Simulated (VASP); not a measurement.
# Al3InN4 (an interface model) in VASP: single point with r2SCAN

Aim: the single point of Al3InN4 (an interface model) with r2SCAN.

Program: VASP 6.6.1. These are calculated values, not measurements. Logs are shortened: lines on timing, memory, paths and dates and some standing lists are left out, and cuts for length are marked.

**1. The cell of the first run**

The cell holds layers of an interface, 16 atoms: a = 3.114 Å, b = 3.114 Å, c = 21.248 Å, α = 90.00°, β = 90.00°, γ = 120.00°.

**2. Single point, r2SCAN**

File POSCAR:

```
Al3InN4
1.0
    3.1138160000      0.0000000000      0.0000000000
   -1.5569080000      2.6966440000      0.0000000000
    0.0000000000      0.0000000000     21.2477520000
Al In N
6 2 8
Direct
    0.6666670000      0.3333330000      0.1172890000
    0.6666670000      0.3333330000      0.3529770000
    0.6666670000      0.3333330000      0.5886090000
    0.3333330000      0.6666670000      0.2351650000
    0.3333330000      0.6666670000      0.4707890000
    0.3333330000      0.6666670000      0.7062170000
    0.6666670000      0.3333330000      0.8404290000
    0.3333330000      0.6666670000      0.9869940000
    0.3333330000      0.6666670000      0.0891590000
    0.3333330000      0.6666670000      0.3239130000
    0.3333330000      0.6666670000      0.5595220000
    0.3333330000      0.6666670000      0.7939090000
    0.6666670000      0.3333330000      0.2061640000
    0.6666670000      0.3333330000      0.4417170000
    0.6666670000      0.3333330000      0.6773460000
    0.6666670000      0.3333330000      0.9400580000
```

File INCAR.step1:

```
SYSTEM = Al3InN4
PREC = Accurate
ENCUT = 580
ISMEAR = -1
SIGMA = 0.05
LREAL = .FALSE.
LASPH = .TRUE.
NELM = 120
NBANDS = 56
GGA = PE
ALGO = Normal
EDIFF = 1E-5
LWAVE = .TRUE.
LCHARG = .FALSE.
GGA_COMPAT = .FALSE.
```

File INCAR.step2:

```
SYSTEM = Al3InN4
PREC = Accurate
ENCUT = 580
EDIFF = 1E-6
ISMEAR = -1
SIGMA = 0.05
LREAL = .FALSE.
LASPH = .TRUE.
NELM = 120
ALGO = Normal
ISIF = 2
LWAVE = .FALSE.
LCHARG = .FALSE.
METAGGA = R2SCAN
LMIXTAU = .TRUE.
NBANDS = 56
ISTART = 1
GGA_COMPAT = .FALSE.
```

File KPOINTS:

```
regular mesh
0
G
  4 4 1
  0 0 0
```

Potentials or basis: VASP PAW PBE potentials, release 64 (Al, In_d, N).

Run with:

```sh
$ cat potpaw_PBE.64/Al/POTCAR potpaw_PBE.64/In_d/POTCAR potpaw_PBE.64/N/POTCAR > POTCAR
$ cp INCAR.step1 INCAR
$ mpirun -np 1 vasp_std > vasp.out
$ cp INCAR.step2 INCAR
$ mpirun -np 1 vasp_std > vasp.out
```

OUTCAR:

```text
SYSTEM = Al3InN4
   PREC = Accurate
   ENCUT = 580
   EDIFF = 1E-6
   ISMEAR = -1
   LREAL = .FALSE.
   LASPH = .TRUE.
   NELM = 120
   ISIF = 2
   METAGGA = R2SCAN
   ISTART = 1

 ion  position               nearest neighbor table
   1  0.667  0.333  0.117-  13 1.89   9 1.89   9 1.89   9 1.89   4 3.08   4 3.08   4 3.08   8 3.30
                             8 3.30   8 3.30
   2  0.667  0.333  0.353-  14 1.89  10 1.90  10 1.90  10 1.90   4 3.08   5 3.08   5 3.08   4 3.08
                             5 3.08   4 3.08
   3  0.667  0.333  0.589-  15 1.89  11 1.90  11 1.90  11 1.90   6 3.08   6 3.08   6 3.08   5 3.08
                             5 3.08   5 3.08
   4  0.333  0.667  0.235-  10 1.89  13 1.90  13 1.90  13 1.90   2 3.08   2 3.08   2 3.08   1 3.08
                             1 3.08   1 3.08
   5  0.333  0.667  0.471-  11 1.89  14 1.90  14 1.90  14 1.90   2 3.08   2 3.08   2 3.08   3 3.08
                             3 3.08   3 3.08
   6  0.333  0.667  0.706-  12 1.86  15 1.90  15 1.90  15 1.90   3 3.08   3 3.08   3 3.08   7 3.37
                             7 3.37   7 3.37
   7  0.667  0.333  0.840-  12 2.05  12 2.05  12 2.05  16 2.12   6 3.37   6 3.37   6 3.37   8 3.60
                             8 3.60   8 3.60
   8  0.333  0.667  0.987-  16 2.06  16 2.06  16 2.06   9 2.17   1 3.30   1 3.30   1 3.30   7 3.60
                             7 3.60   7 3.60
   9  0.333  0.667  0.089-   1 1.89   1 1.89   1 1.89   8 2.17
  10  0.333  0.667  0.324-   4 1.89   2 1.90   2 1.90   2 1.90
  11  0.333  0.667  0.560-   5 1.89   3 1.90   3 1.90   3 1.90
  12  0.333  0.667  0.794-   6 1.86   7 2.05   7 2.05   7 2.05
  13  0.667  0.333  0.206-   1 1.89   4 1.90   4 1.90   4 1.90
  14  0.667  0.333  0.442-   2 1.89   5 1.90   5 1.90   5 1.90
  15  0.667  0.333  0.677-   3 1.89   6 1.90   6 1.90   6 1.90
  16  0.667  0.333  0.940-   8 2.06   8 2.06   8 2.06   7 2.12

  LATTYP: Found a hexagonal cell.
 ALAT       =     3.1138160000
 C/A-ratio  =     6.8237018501

  Lattice vectors:

 A1 = (   3.1138160000,   0.0000000000,   0.0000000000)
 A2 = (  -1.5569080000,   2.6966440000,   0.0000000000)
 A3 = (   0.0000000000,   0.0000000000,  21.2477520000)

Analysis of symmetry for initial positions (statically):
=====================================================================
 Subroutine PRICEL returns:
 Original cell was already a primitive cell.

 Routine SETGRP: Setting up the symmetry group for a
 hexagonal supercell.

 Subroutine GETGRP returns: Found  6 space group operations
 (whereof  6 operations were pure point group operations)
 out of a pool of 24 trial point group operations.

The static configuration has the point symmetry C_3v.

Analysis of symmetry for dynamics (positions and initial velocities):
=====================================================================
 Subroutine PRICEL returns:
 Original cell was already a primitive cell.

 Routine SETGRP: Setting up the symmetry group for a
 hexagonal supercell.

 Subroutine GETGRP returns: Found  6 space group operations
 (whereof  6 operations were pure point group operations)
 out of a pool of 24 trial point group operations.

The dynamic configuration has the point symmetry C_3v.

 Subroutine INISYM returns: Found  6 space group operations
 (whereof  6 operations are pure point group operations),
 and found     1 'primitive' translations

----------------------------------------------------------------------------------------

                                     Primitive cell

  volume of cell :     178.4143

  direct lattice vectors                    reciprocal lattice vectors
     3.113816000  0.000000000  0.000000000     0.321149355  0.185415650  0.000000000
    -1.556908000  2.696644000  0.000000000     0.000000000  0.370831300  0.000000000
     0.000000000  0.000000000 21.247752000     0.000000000  0.000000000  0.047063802

  length of vectors
     3.113816000  3.113816209 21.247752000     0.370831325  0.370831300  0.047063802

  position of ions in fractional coordinates (direct lattice)
     0.666667000  0.333333000  0.117289000
     0.666667000  0.333333000  0.352977000
     0.666667000  0.333333000  0.588609000
     0.333333000  0.666667000  0.235165000
     0.333333000  0.666667000  0.470789000
     0.333333000  0.666667000  0.706217000
[... 8 lines left out ...]
     0.666667000  0.333333000  0.677346000
     0.666667000  0.333333000  0.940058000

  ion indices of the primitive-cell ions
   primitive index   ion index
                 1           1
                 2           2
                 3           3
                 4           4
                 5           5
                 6           6
[... 8 lines left out ...]
                15          15
                16          16

----------------------------------------------------------------------------------------

 KPOINTS: regular mesh

Automatic generation of k-mesh.
 Grid dimensions read from file:
 generate k-points for:    4    4    1

 Generating k-lattice:

  Cartesian coordinates                     Fractional coordinates (reciprocal lattice)
     0.080287339  0.046353912  0.000000000     0.250000000  0.000000000  0.000000000
     0.000000000  0.092707825  0.000000000     0.000000000  0.250000000  0.000000000
     0.000000000  0.000000000  0.047063802     0.000000000  0.000000000  1.000000000

  Length of vectors
     0.092707831  0.092707825  0.047063802

  Shift w.r.t. Gamma in fractional coordinates (k-lattice)
     0.000000000  0.000000000  0.000000000

 Subroutine IBZKPT returns following result:
 ===========================================

 Found      4 irreducible k-points:

 Following reciprocal coordinates:
            Coordinates               Weight
  0.000000  0.000000  0.000000      1.000000
  0.250000  0.000000  0.000000      6.000000
  0.500000  0.000000  0.000000      3.000000
  0.250000  0.250000  0.000000      6.000000
   k-points           NKPTS =      4   k-points in BZ     NKDIM =      4   number of bands    NBANDS=     56
   number of dos      NEDOS =    301   number of ions     NIONS =     16
   total plane-waves  NPLWV =  96768
   dimension x,y,z NGX =    24 NGY =   24 NGZ =  168
   dimension x,y,z NGXF=    48 NGYF=   48 NGZF=  336
   ions per type =               6   2   8
   NGX,Y,Z   is equivalent  to a cutoff of  12.81, 12.81, 13.14 a.u.
   NGXF,Y,Z  is equivalent  to a cutoff of  25.63, 25.63, 26.29 a.u.
 SYSTEM =  Al3InN4
   PREC   = accura    normal or accurate (medium, high low for compatibility)
   ISTART =      1    job   : 0-new  1-cont  2-samecut
   ICHARG =      0    charge: 1-file 2-atom 10-const
   ISPIN  =      1    spin polarized calculation?
   LNONCOLLINEAR =      F non collinear calculations
   LSORBIT =      F    spin-orbit coupling
   LASPH  =      T    aspherical Exc in radial PAW
   ENCUT  =  580.0 eV  42.63 Ry    6.53 a.u.   6.11  6.11 41.72*2*pi/ulx,y,z
   NELM   =    120;   NELMIN=  2; NELMDL=  0     # of ELM steps
   EDIFF  = 0.1E-05   stopping-criterion for ELM
   LREAL  =      F    real-space projection
   EDIFFG = 0.1E-04   stopping-criterion for IOM
   NSW    =      0    number of steps for IOM
   IBRION =     -1    ionic relax: 0-MD 1-quasi-New 2-CG
   NFREE  =      0    steps in history (QN), initial steepest desc. (CG)
   ISIF   =      2    stress and relaxation
   ISYM   =      2    0-nonsym 1-usesym 2-fastsym
   POTIM  = 0.5000    time-step for ionic-motion
   TEBEG  =    0.0;   TEEND  =   0.0 temperature during run
   PSTRESS=    0.0 pullay stress
   NELECT =      84.0000    total number of electrons
   NUPDOWN=      -1.0000    fix difference up-down
   EMIN   =  10.00;   EMAX   =-10.00  energy-range for DOS
   EFERMI =   0.00;   METHOD = LEGACY
   ISMEAR =    -1;   SIGMA  =   0.05  broadening in eV -4-tet -1-fermi 0-gaus
   EFERMI_NEDOS =   21; number of points for ismear=-14 and -15
   IALGO  =     38    algorithm
   IMIX   =      4    mixing-type and parameters
     AMIX     =   0.40;   BMIX     =  1.00
     AMIX_MAG =   1.60;   BMIX_MAG =  1.00
  volume/ion in A,a.u.               =      11.15        75.25
  Fermi-wavevector in a.u.,A,eV,Ry     =   1.273576  2.406709 22.068580  1.621995
  Thomas-Fermi vector in A             =   2.406391
   LORBIT       =      0    0 simple, 1 ext, 2 COOP (PROOUT), +10 PAW based schemes
   METAGGA = R2SCAN    functional components
   LHFCALC =     F    Hartree Fock is set to
   AEXX    =    0.0000 exact exchange contribution
   IVDW    =     0    specifies the selected vdW correction
   LEPSILON=     F    determine dielectric tensor
   LRPA    =     F    only Hartree local field effects (RPA)
 non-spin polarized calculation
  energy-cutoff  :      580.00
  volume of cell :      178.41
 maximum number of plane-waves:      5704
   NGX = 13   NGY = 13   NGZ = 83

 number of electron      84.0000006 magnetization

 Free energy of the ion-electron system (eV)
  ---------------------------------------------------
  ext. energy  EPLUGINS =         0.00000000
  ---------------------------------------------------
  free energy    TOTEN  =      -177.06380306 eV

  energy without entropy =     -177.06175483  energy(sigma->0) =     -177.06277894

 E-fermi :   8.3163     XC(G=0): -11.6772

 val. band max:        8.1148763026   @ k =   0.0000   0.0000   0.0000
 cond. band min:       8.4822252695   @ k =   0.0000   0.0000   0.0000
 fundamental gap:      0.3673489669
 Fermi energy:         8.3163266250

 k-point     1 :       0.0000    0.0000    0.0000
  band No.  band energies     occupation
      1     -10.0181      2.00000
      2      -9.4538      2.00000
      3      -9.2218      2.00000
      4      -8.9892      2.00000
      5      -8.6555      2.00000
      6      -8.3844      2.00000
[... 46 lines left out ...]
     53      17.1712      0.00000
     54      17.4650      0.00000

 k-point     2 :       0.2500    0.0000    0.0000
  band No.  band energies     occupation
      1      -9.3475      2.00000
      2      -9.2065      2.00000
      3      -8.7952      2.00000
      4      -8.4454      2.00000
      5      -8.3425      2.00000
      6      -7.9480      2.00000
[... 46 lines left out ...]
     53      15.7572      0.00000
     54      16.0156      0.00000

 k-point     3 :       0.5000    0.0000    0.0000
  band No.  band energies     occupation
      1      -9.3205      2.00000
      2      -8.4912      2.00000
      3      -8.4848      2.00000
      4      -7.9190      2.00000
      5      -7.5611      2.00000
      6      -7.2453      2.00000
[... 46 lines left out ...]
     53      15.3781      0.00000
     54      16.0436      0.00000

 k-point     4 :       0.2500    0.2500    0.0000
  band No.  band energies     occupation
      1      -9.2612      2.00000
      2      -8.5242      2.00000
      3      -8.4259      2.00000
      4      -7.9573      2.00000
      5      -7.5830      2.00000
      6      -7.2597      2.00000
[... 46 lines left out ...]
     53      15.6295      0.00000
     54      15.7927      0.00000
 [bands above 54 left out]

------------------------ aborting loop because EDIFF is reached ----------------------------------------

  FORCE on cell =-STRESS in cart. coord.  units (eV):
  Direction    XX          YY          ZZ          XY          YZ          ZX
  --------------------------------------------------------------------------------------
  -------------------------------------------------------------------------------------
  Total       14.0615126     14.0615152     -0.7678384      0.0000000     -0.0000000     -0.0000000
  in kB      126.2737486    126.2737712     -6.8952630      0.0000000     -0.0000000     -0.0000000
  external PRESSURE =      81.8840856 kB  Pullay stress =       0.0000000 kB

 VOLUME and BASIS-vectors are now :
 -----------------------------------------------------------------------------
  energy-cutoff  :      580.00
  volume of cell :      178.41
      direct lattice vectors                 reciprocal lattice vectors
     3.113816000  0.000000000  0.000000000     0.321149355  0.185415650  0.000000000
    -1.556908000  2.696644000  0.000000000     0.000000000  0.370831300  0.000000000
     0.000000000  0.000000000 21.247752000     0.000000000  0.000000000  0.047063802

 POSITION                                       TOTAL-FORCE (eV/Angst)
 -----------------------------------------------------------------------------------
      1.55691      0.89888      2.49213        -0.000000     -0.000000      0.066984
      1.55691      0.89888      7.49997        -0.000000     -0.000000      0.022978
      1.55691      0.89888     12.50662        -0.000000     -0.000000      0.021378
     -0.00000      1.79776      4.99673        -0.000000     -0.000000      0.007089
     -0.00000      1.79776     10.00321        -0.000000     -0.000000      0.002623
     -0.00000      1.79776     15.00552        -0.000000     -0.000000      0.052260
[... 8 lines left out ...]
      1.55691      0.89888     14.39208        -0.000000      0.000000     -0.013696
      1.55691      0.89888     19.97412         0.000000      0.000000      0.054750
 -----------------------------------------------------------------------------------
    total drift:                               -0.000004      0.000003     -0.003994

  FREE ENERGIE OF THE ION-ELECTRON SYSTEM (eV)
  ---------------------------------------------------
  free  energy   TOTEN  =      -177.0638030583 eV

  energy  without entropy=     -177.0617548263  energy(sigma->0) =     -177.06277894
```

It took 7.3 min on 1 thread of Intel Xeon 8481C, shared host; peak memory 0.36 GiB.

What came out:

- Free energy: -177.0638 eV
- Pressure: 8.2 GPa
- Largest force: 0.177 eV/Å
- Band gap on the k mesh: 0.37 eV

Forces on the atoms (eV/Å):
```
Al   0.000  0.000  0.067
Al   0.000  0.000  0.023
Al   0.000  0.000  0.021
Al   0.000  0.000  0.007
Al   0.000  0.000  0.003
Al   0.000  0.000  0.052
In   0.000  0.000 -0.053
In   0.000  0.000 -0.106
N    0.000  0.000  0.175
N    0.000  0.000 -0.014
N    0.000  0.000 -0.014
N    0.000  0.000 -0.177
N    0.000  0.000 -0.017
N    0.000  0.000 -0.009
N    0.000  0.000 -0.014
N    0.000  0.000  0.055
```

Levels at points of the mesh, in eV from the valence-band top:
| k point | band 38 | band 39 | band 40 | band 41 | band 42 | band 43 | band 44 | band 45 | band 46 | band 47 |
| --- | --- | --- | --- | --- | --- | --- | --- | --- | --- | --- |
| (0.00, 0.00, 0.00) | -1.53 | -0.78 | -0.78 | 0.00 | 0.00 | 0.37 | 2.82 | 3.42 | 4.48 | 4.77 |
| (0.50, 0.00, 0.00) | -2.76 | -2.65 | -2.31 | -2.11 | -1.17 | 2.49 | 2.83 | 3.90 | 3.95 | 4.30 |

Caveat: the k points lie up to 0.58 Å⁻¹ apart; semilocal functionals underestimate gaps, and a narrow one can read as zero; the PAW data sets were made with another functional, which shifts forces and pressure a little; spin-orbit coupling is left out, which moves the levels of the heavy elements.
